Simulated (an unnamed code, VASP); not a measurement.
**AlN: VASP beside the unnamed code**

The input INCAR:

```
ALGO     = Normal         # electronic algorithm
DIPOL    = 0.5 0.5 0.500
EDIFF    = 1E-6           # SCF threshold, eV
EDIFFG   = -0.01          # ionic threshold
ENCUT    = 520            # plane-wave cutoff, eV
IBRION   = 2              # ionic algorithm
IDIPOL   = 3            
ISIF     = 2              # what is computed and relaxed
ISMEAR   = -1             # smearing method
KPAR     = 4            
LASPH    = True           # aspherical terms in the spheres
LCHARG   = False          # write CHGCAR
LDIPOL   = True         
LREAL    = False          # projectors in reciprocal space
LWAVE    = False          # write WAVECAR
NELM     = 60             # most SCF steps
NSW      = 60             # ionic steps
PREC     = Accurate       # precision mode
SIGMA    = 0.02           # smearing width, eV
```

KPOINTS

```
k-points
0
Gamma
  10 6 1
```

POSCAR

```
AlN
1.0
    3.0886844108      0.0000000000      0.0000000000
    0.0000000000      4.9432878602      0.0000000000
    0.0000000000      0.0000000000     19.5665000000
Al N
4 4
Direct
    0.0000000000      0.0590106840      0.4088619437
    0.5000000000      0.5590106840      0.4544309721
    0.5000000000      0.0590106840      0.5455690279
    0.0000000000      0.5590106840      0.5911380563
    0.0000000000      0.4409893160      0.4088619437
    0.5000000000      0.9409893160      0.4544309721
    0.5000000000      0.4409893160      0.5455690279
    0.0000000000      0.9409893160      0.5911380563
```

Input for the unnamed code:

```yaml
crystal:
  lattice:
    - [3.0886844108, 0.0, 0.0]
    - [0.0, 4.9432878602, 0.0]
    - [0.0, 0.0, 19.5665]
  atoms:
    - { symbol: Al, position: [0.0, 0.059010684, 0.4088619437] }
    - { symbol: "N", position: [0.0, 0.440989316, 0.4088619437] }
    - { symbol: Al, position: [0.5, 0.559010684, 0.4544309721] }
    - { symbol: "N", position: [0.5, 0.940989316, 0.4544309721] }
    - { symbol: Al, position: [0.5, 0.059010684, 0.5455690279] }
    - { symbol: "N", position: [0.5, 0.440989316, 0.5455690279] }
    - { symbol: Al, position: [0.0, 0.559010684, 0.5911380563] }
    - { symbol: "N", position: [0.0, 0.940989316, 0.5911380563] }
kpoints:
  mp_grid: { grid: [10, 6, 1] }
scf:
  occupations: { method: fermi_dirac, width: 0.02 }
hamiltonian:
  xc: lda
  pseudopotentials: { kind: paw }
output:
  forces: true
  stress: true
  eigenvalues: true
relax:
  f_tol: 0.01
  max_steps: 40
efield:
  axis: 3
  amplitude: 0
  dipole_correction: true
```

Alike in both runs: task relaxation of the atoms; functional LDA; k mesh 10 × 6 × 1; occupations fermi-dirac, width 0.02 eV; no spin polarisation.

|  | VASP | unnamed code |
| --- | --- | --- |
| version | VASP 6.6.1 | unnamed code |
| potentials or method | VASP PAW LDA potentials, release 64 (Al, N) | PAW with the unnamed code's default frozen-core files, scalar-relativistic |
| plane-wave cutoff (eV) | 520 | 420 |
| valence electrons in the cell | 32 | 32 |

VASP gave:

| Quantity | Value |
| --- | --- |
| gap on the k mesh at the Fermi level, each at its own relaxed structure (eV) | 2.59 |

Question: What did the unnamed code give for the same quantities?

Answer: gap on the k mesh at the Fermi level, each at its own relaxed structure (eV): 2.61.

LDA's correlation is that of Perdew and Zunger in VASP and of Perdew and Wang (1992) in the unnamed code. The unnamed code's warnings: stress scf threshold loose.

Time and hardware:

- unnamed code: 33 s of wall time on 3 threads of an Arm Neoverse V2, started by `dft run input.yaml --threads 3 --pin off --max-ram 8192MiB --backend cpu --events-out ev --progress --plain --runs-dir out`.

Each time is that of a single run on a host shared with other jobs, which can slow it. The unnamed code's time covers its whole relaxation, of 7 steps. The unnamed code was a development build.
